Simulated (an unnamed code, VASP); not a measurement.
**HfO2 in VASP and in the unnamed code**

The input INCAR:

```
PREC     = Accurate       # precision mode
ENCUT    = 520            # plane-wave cutoff, eV
EDIFF    = 1E-7           # SCF threshold, eV
ISMEAR   = -1             # smearing method
SIGMA    = 0.05           # smearing width, eV
LREAL    = False          # projectors in reciprocal space
LASPH    = True           # aspherical terms in the spheres
NELM     = 80             # most SCF steps
ALGO     = Normal         # electronic algorithm
ISIF     = 2              # what is computed and relaxed
LWAVE    = False          # write WAVECAR
LCHARG   = True           # write CHGCAR
GGA      = PE             # functional
LELF     = True           # ELF
LVHAR    = True         
NBANDS   = 31             # bands
```

KPOINTS

```
Automatic mesh
0
Gamma
  7 7 11
```

POSCAR

```
HfO2
1.0
    4.4069849177      0.0000000000      0.0000000000
    0.0000000000      4.4069849177      0.0000000000
    0.0000000000      0.0000000000      3.0835136214
Hf O
2 4
Direct
    0.0000000000      0.0000000000      0.0000000000
    0.5000000000      0.5000000000      0.5000000000
    0.3058553445      0.3058553445      0.0000000000
    0.6941446555      0.6941446555      0.0000000000
    0.8058553445      0.1941446555      0.5000000000
    0.1941446555      0.8058553445      0.5000000000
```

Input for the unnamed code:

```yaml
crystal:
  lattice:
    - [4.4069849177, 0.0, 0.0]
    - [0.0, 4.4069849177, 0.0]
    - [0.0, 0.0, 3.0835136214]
  atoms:
    - { symbol: Hf, position: [0.0, 0.0, 0.0] }
    - { symbol: Hf, position: [0.5, 0.5, 0.5] }
    - { symbol: O, position: [0.3058553445, 0.3058553445, 0.0] }
    - { symbol: O, position: [0.6941446555, 0.6941446555, 0.0] }
    - { symbol: O, position: [0.8058553445, 0.1941446555, 0.5] }
    - { symbol: O, position: [0.1941446555, 0.8058553445, 0.5] }
kpoints:
  mp_grid: { grid: [7, 7, 11] }
scf:
  occupations: { method: fermi_dirac, width: 0.05 }
hamiltonian:
  xc: pbe
  pseudopotentials: { kind: all_electron, lapw: { basis_error: 0.0005 } }
output:
  forces: true
  stress: true
  eigenvalues: true
  populations: true
```

Alike in both runs: task single point; functional PBE; k mesh 7 × 7 × 11; occupations fermi-dirac, width 0.05 eV; no spin polarisation.

|  | VASP | unnamed code |
| --- | --- | --- |
| version | VASP 6.6.1 | unnamed code |
| potentials or method | VASP PAW PBE potentials, release 64 (Hf_pv, O), cutoff 520 eV | all-electron LAPW, scalar-relativistic |

|  | VASP | unnamed code | unnamed code less VASP |
| --- | --- | --- | --- |
| gap on the k mesh at the Fermi level (eV) | 4.74 | 4.63 | -0.107 |
| rms of the force components (eV/Å) | 0.026 | 0.003 | -0.0236 |

Atom by atom the forces differ by 0.029 eV/Å (rms over components). The unnamed code ran all-electron here, and VASP with PAW potentials.

Spin-orbit coupling is off throughout.

Run times:

- unnamed code: 216 s of wall time on 2 threads of an Intel Xeon at 2.5 GHz (Skylake/Cascade Lake), started by `dft run input.yaml --threads 2 --pin off --max-ram 5120MiB --backend cpu --events-out ev --progress --plain --runs-dir out`.

Each time is that of a single run on a host shared with other jobs, which can slow it. A run may also have computed things that aren't shown. The unnamed code was a development build. These times show the scale of the cost.
